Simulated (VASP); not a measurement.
# Nb (Im-3m) in VASP: single point with PBEsol

Aim: the single point of Nb with PBEsol.

All numbers are computed with VASP 6.6.1; they aren't measurements. Logs are shortened: lines on timing, memory, paths and dates and some standing lists are left out, and cuts for length are marked.

## (1) The cell of the first run

The structure is cubic, space group Im-3m (No. 229). Conventional cell: a = 2.652 Å, b = 2.652 Å, c = 2.652 Å, α = 90.00°, β = 90.00°, γ = 90.00°. Nb (site symmetry m-3m) has 14 Nb at 2.30 to 2.65 Å within 3.0 Å.

## (2) Single point, PBEsol

Input file INCAR:

```
SYSTEM = Nb
PREC     = Accurate       ! precision mode
ENCUT    = 500            ! plane-wave cutoff, eV
EDIFF    = 1E-6           ! SCF threshold, eV
ISMEAR   = -1             ! smearing method
SIGMA    = 0.08           ! smearing width, eV
LREAL    = .FALSE.        ! projectors in reciprocal space
LASPH    = .TRUE.         ! aspherical terms in the spheres
NELM     = 120            ! most SCF steps
ALGO     = Normal         ! electronic algorithm
ISIF     = 2              ! what is computed and relaxed
LWAVE    = .FALSE.        ! write WAVECAR
LCHARG   = .TRUE.         ! write CHGCAR
GGA      = PS             ! functional
LELF     = .TRUE.         ! ELF
LVHAR    = .TRUE.       
NBANDS   = 12             ! bands
GGA_COMPAT= .FALSE.
```

Input file KPOINTS:

```
regular mesh
0
G
  20 20 20
  0 0 0
```

Input file POSCAR:

```
Nb
1.0
   -1.3260418250      1.3260418250      1.3260418250
    1.3260418250     -1.3260418250      1.3260418250
    1.3260418250      1.3260418250     -1.3260418250
Nb
1
Direct
    0.0000000000      0.0000000000      0.0000000000
```

Potentials or basis: VASP PAW PBE potentials, release 64 (Nb_sv).

The run is started by

```sh
$ cat potpaw_PBE.64/Nb_sv/POTCAR > POTCAR
$ mpirun -np 1 vasp_std > vasp.out
```

OUTCAR:

```text
SYSTEM = Nb
   PREC = Accurate
   ENCUT = 500
   EDIFF = 1E-6
   ISMEAR = -1
   LREAL = .FALSE.
   LASPH = .TRUE.
   NELM = 120
   ISIF = 2
   GGA = PS

 ion  position               nearest neighbor table
   1  0.000  0.000  0.000-

  LATTYP: Found a body centered cubic cell.
 ALAT       =     2.6520836500

  Lattice vectors:

 A1 = (  -1.3260418250,   1.3260418250,   1.3260418250)
 A2 = (   1.3260418250,  -1.3260418250,   1.3260418250)
 A3 = (   1.3260418250,   1.3260418250,  -1.3260418250)

Analysis of symmetry for initial positions (statically):
=====================================================================
 Subroutine PRICEL returns:
 Original cell was already a primitive cell.

 Routine SETGRP: Setting up the symmetry group for a
 body centered cubic supercell.

 Subroutine GETGRP returns: Found 48 space group operations
 (whereof 48 operations were pure point group operations)
 out of a pool of 48 trial point group operations.

The static configuration has the point symmetry O_h .

Analysis of symmetry for dynamics (positions and initial velocities):
=====================================================================
 Subroutine PRICEL returns:
 Original cell was already a primitive cell.

 Routine SETGRP: Setting up the symmetry group for a
 body centered cubic supercell.

 Subroutine GETGRP returns: Found 48 space group operations
 (whereof 48 operations were pure point group operations)
 out of a pool of 48 trial point group operations.

The dynamic configuration has the point symmetry O_h .

 Subroutine INISYM returns: Found 48 space group operations
 (whereof 48 operations are pure point group operations),
 and found     1 'primitive' translations

----------------------------------------------------------------------------------------

                                     Primitive cell

  volume of cell :       9.3268

  direct lattice vectors                    reciprocal lattice vectors
    -1.326041825  1.326041825  1.326041825     0.000000000  0.377062013  0.377062013
     1.326041825 -1.326041825  1.326041825     0.377062013  0.000000000  0.377062013
     1.326041825  1.326041825 -1.326041825     0.377062013  0.377062013  0.000000000

  length of vectors
     2.296771814  2.296771814  2.296771814     0.533246213  0.533246213  0.533246213

  position of ions in fractional coordinates (direct lattice)
     0.000000000  0.000000000  0.000000000

  ion indices of the primitive-cell ions
   primitive index   ion index
                 1           1

----------------------------------------------------------------------------------------

 KPOINTS: regular mesh

Automatic generation of k-mesh.
 Grid dimensions read from file:
 generate k-points for:   20   20   20

 Generating k-lattice:

  Cartesian coordinates                     Fractional coordinates (reciprocal lattice)
     0.000000000  0.018853101  0.018853101     0.050000000  0.000000000  0.000000000
     0.018853101  0.000000000  0.018853101     0.000000000  0.050000000  0.000000000
     0.018853101  0.018853101  0.000000000     0.000000000  0.000000000  0.050000000

  Length of vectors
     0.026662311  0.026662311  0.026662311

  Shift w.r.t. Gamma in fractional coordinates (k-lattice)
     0.000000000  0.000000000  0.000000000

 Subroutine IBZKPT returns following result:
 ===========================================

 Found    256 irreducible k-points:

 Following reciprocal coordinates:
            Coordinates               Weight
  0.000000  0.000000  0.000000      1.000000
  0.050000  0.000000  0.000000     12.000000
  0.100000  0.000000  0.000000     12.000000
  0.150000  0.000000  0.000000     12.000000
  0.200000  0.000000  0.000000     12.000000
  0.250000  0.000000  0.000000     12.000000
[... 16 lines left out ...]
  0.200000  0.100000  0.000000     48.000000
  0.250000  0.100000 -0.000000     48.000000
 [... further k-points ...]
   k-points           NKPTS =    256   k-points in BZ     NKDIM =    256   number of bands    NBANDS=     12
   number of dos      NEDOS =    301   number of ions     NIONS =      1
   total plane-waves  NPLWV =   5832
   dimension x,y,z NGX =    18 NGY =   18 NGZ =   18
   dimension x,y,z NGXF=    36 NGYF=   36 NGZF=   36
   ions per type =               1
   NGX,Y,Z   is equivalent  to a cutoff of  13.03, 13.03, 13.03 a.u.
   NGXF,Y,Z  is equivalent  to a cutoff of  26.06, 26.06, 26.06 a.u.
 SYSTEM =  Nb
   PREC   = accura    normal or accurate (medium, high low for compatibility)
   ISTART =      0    job   : 0-new  1-cont  2-samecut
   ICHARG =      2    charge: 1-file 2-atom 10-const
   ISPIN  =      1    spin polarized calculation?
   LNONCOLLINEAR =      F non collinear calculations
   LSORBIT =      F    spin-orbit coupling
   LASPH  =      T    aspherical Exc in radial PAW
   ENCUT  =  500.0 eV  36.75 Ry    6.06 a.u.   4.19  4.19  4.19*2*pi/ulx,y,z
   NELM   =    120;   NELMIN=  2; NELMDL= -5     # of ELM steps
   EDIFF  = 0.1E-05   stopping-criterion for ELM
   LREAL  =      F    real-space projection
   EDIFFG = 0.1E-04   stopping-criterion for IOM
   NSW    =      0    number of steps for IOM
   IBRION =     -1    ionic relax: 0-MD 1-quasi-New 2-CG
   NFREE  =      0    steps in history (QN), initial steepest desc. (CG)
   ISIF   =      2    stress and relaxation
   ISYM   =      2    0-nonsym 1-usesym 2-fastsym
   POTIM  = 0.5000    time-step for ionic-motion
   TEBEG  =    0.0;   TEEND  =   0.0 temperature during run
   PSTRESS=    0.0 pullay stress
   NELECT =      13.0000    total number of electrons
   NUPDOWN=      -1.0000    fix difference up-down
   EMIN   =  10.00;   EMAX   =-10.00  energy-range for DOS
   EFERMI =   0.00;   METHOD = LEGACY
   ISMEAR =    -1;   SIGMA  =   0.08  broadening in eV -4-tet -1-fermi 0-gaus
   EFERMI_NEDOS =   21; number of points for ismear=-14 and -15
   IALGO  =     38    algorithm
   IMIX   =      4    mixing-type and parameters
     AMIX     =   0.40;   BMIX     =  1.00
     AMIX_MAG =   1.60;   BMIX_MAG =  1.00
  volume/ion in A,a.u.               =       9.33        62.94
  Fermi-wavevector in a.u.,A,eV,Ry     =   1.828712  3.455765 45.500451  3.344189
  Thomas-Fermi vector in A             =   2.883544
   LORBIT       =      0    0 simple, 1 ext, 2 COOP (PROOUT), +10 PAW based schemes
   GGA     = PS    functional components
   LHFCALC =     F    Hartree Fock is set to
   AEXX    =    0.0000 exact exchange contribution
   IVDW    =     0    specifies the selected vdW correction
   LEPSILON=     F    determine dielectric tensor
   LRPA    =     F    only Hartree local field effects (RPA)
 non-spin polarized calculation
  energy-cutoff  :      500.00
  volume of cell :        9.33
 maximum number of plane-waves:       244
 NGX is ok and might be reduce to    18

 number of electron      13.0000000 magnetization

 Free energy of the ion-electron system (eV)
  ---------------------------------------------------
  ext. energy  EPLUGINS =         0.00000000
  ---------------------------------------------------
  free energy    TOTEN  =        -5.28828919 eV

  energy without entropy =       -5.27652282  energy(sigma->0) =       -5.28240600

 E-fermi :  24.2116     XC(G=0): -16.4527

 val. band max:       24.2017901035   @ k =   0.2000   0.1000   0.1000
 cond. band min:      24.2324333865   @ k =  -0.4500  -0.4500   0.2500
 fundamental gap:      0.0306432830
 Fermi energy:        24.2115650349

 k-point     1 :       0.0000    0.0000    0.0000
  band No.  band energies     occupation
      1     -32.8979      2.00000
      2      -3.8142      2.00000
      3      -3.8142      2.00000
      4      -3.8142      2.00000
      5      18.7848      2.00000
      6      22.5255      2.00000
      7      22.5255      2.00000
      8      22.5255      2.00000
      9      28.1737      0.00000
     10      28.1737      0.00000
     11      38.2745      0.00000
     12      38.2745      0.00000

 k-point     2 :       0.0500    0.0000    0.0000
  band No.  band energies     occupation
      1     -32.8479      2.00000
      2      -4.0454      2.00000
      3      -3.8821      2.00000
      4      -3.8205      2.00000
      5      19.0247      2.00000
      6      22.3554      2.00000
      7      22.5014      2.00000
      8      22.7616      2.00000
      9      27.8101      0.00000
     10      28.1391      0.00000
     11      38.5277      0.00000
     12      38.6457      0.00000

 k-point     3 :       0.1000    0.0000    0.0000
  band No.  band energies     occupation
      1     -32.7006      2.00000
      2      -4.6950      2.00000
      3      -4.0749      2.00000
      4      -3.8387      2.00000
      5      19.5856      2.00000
      6      21.8939      2.00000
      7      22.4784      2.00000
      8      23.4568      1.99984
      9      27.1275      0.00000
     10      28.0653      0.00000
     11      39.2293      0.00000
     12      39.7098      0.00000
[... 286 lines left out ...]
 k-point    23 :       0.2000    0.1000    0.0000
  band No.  band energies     occupation
      1     -31.6724      2.00000
      2      -8.1629      2.00000
      3      -5.2176      2.00000
      4      -4.2211      2.00000
      5      18.9711      2.00000
      6      20.0821      2.00000
      7      23.9187      1.94987
      8      26.4161      0.00000
      9      29.3877      0.00000
     10      29.8253      0.00000
     11      41.9411      0.00000
     12      45.1489      0.00000

 k-point    24 :       0.2500    0.1000   -0.0000
  band No.  band energies     occupation
      1     -31.2975      2.00000
      2      -9.1862      2.00000
      3      -5.6403      2.00000
      4      -4.2808      2.00000
      5      18.1385      2.00000
      6      19.5252      2.00000
      7      25.1095      0.00003
      8      27.3242      0.00000
      9      29.9364      0.00000
     10      31.9417      0.00000
     11      41.3785      0.00000
     12      46.3168      0.00000

 [... further k-points ...]

------------------------ aborting loop because EDIFF is reached ----------------------------------------

  FORCE on cell =-STRESS in cart. coord.  units (eV):
  Direction    XX          YY          ZZ          XY          YZ          ZX
  --------------------------------------------------------------------------------------
  -------------------------------------------------------------------------------------
  Total       21.6492692     21.6492692     21.6492692      0.0000000      0.0000000     -0.0000000
  in kB     3718.9656235   3718.9656235   3718.9656235      0.0000000      0.0000000     -0.0000000
  external PRESSURE =    3718.9656235 kB  Pullay stress =       0.0000000 kB

 VOLUME and BASIS-vectors are now :
 -----------------------------------------------------------------------------
  energy-cutoff  :      500.00
  volume of cell :        9.33
      direct lattice vectors                 reciprocal lattice vectors
    -1.326041825  1.326041825  1.326041825     0.000000000  0.377062013  0.377062013
     1.326041825 -1.326041825  1.326041825     0.377062013  0.000000000  0.377062013
     1.326041825  1.326041825 -1.326041825     0.377062013  0.377062013  0.000000000

 POSITION                                       TOTAL-FORCE (eV/Angst)
 -----------------------------------------------------------------------------------
      0.00000      0.00000      0.00000         0.000000      0.000000      0.000000
 -----------------------------------------------------------------------------------
    total drift:                                0.000000      0.000000      0.000000

  FREE ENERGIE OF THE ION-ELECTRON SYSTEM (eV)
  ---------------------------------------------------
  free  energy   TOTEN  =        -5.2882891886 eV

  energy  without entropy=       -5.2765228203  energy(sigma->0) =       -5.28240600
```

Wall time 33 s (1 thread of Intel Xeon 8481C, shared host); peak memory 0.14 GiB.

Results:

- Free energy: -5.2883 eV
- Pressure: 371.9 GPa
- Band gap on the k mesh: zero (an odd number of electrons rules out a gap without spin polarisation)

Levels at points of the mesh, in eV from the Fermi level:
```
           k point  band 3  band 4  band 5  band 6  band 7  band 8  band 9  band 10
(0.00, 0.00, 0.00)  -28.03  -28.03   -5.43   -1.69   -1.69   -1.69    3.96     3.96
(0.50, 0.00, 0.00)  -30.35  -28.30   -8.50   -6.18    5.16    6.38    8.07    12.24
(0.50, 0.50, 0.50)  -33.07  -33.07  -10.79  -10.79   10.38   10.38   10.38    16.21
```

Caveat: the cell stands under pressure; the PAW data sets were made with another functional, which shifts forces and pressure a little.

The gap in the log of VASP goes by the Fermi energy; the results here count the filled bands.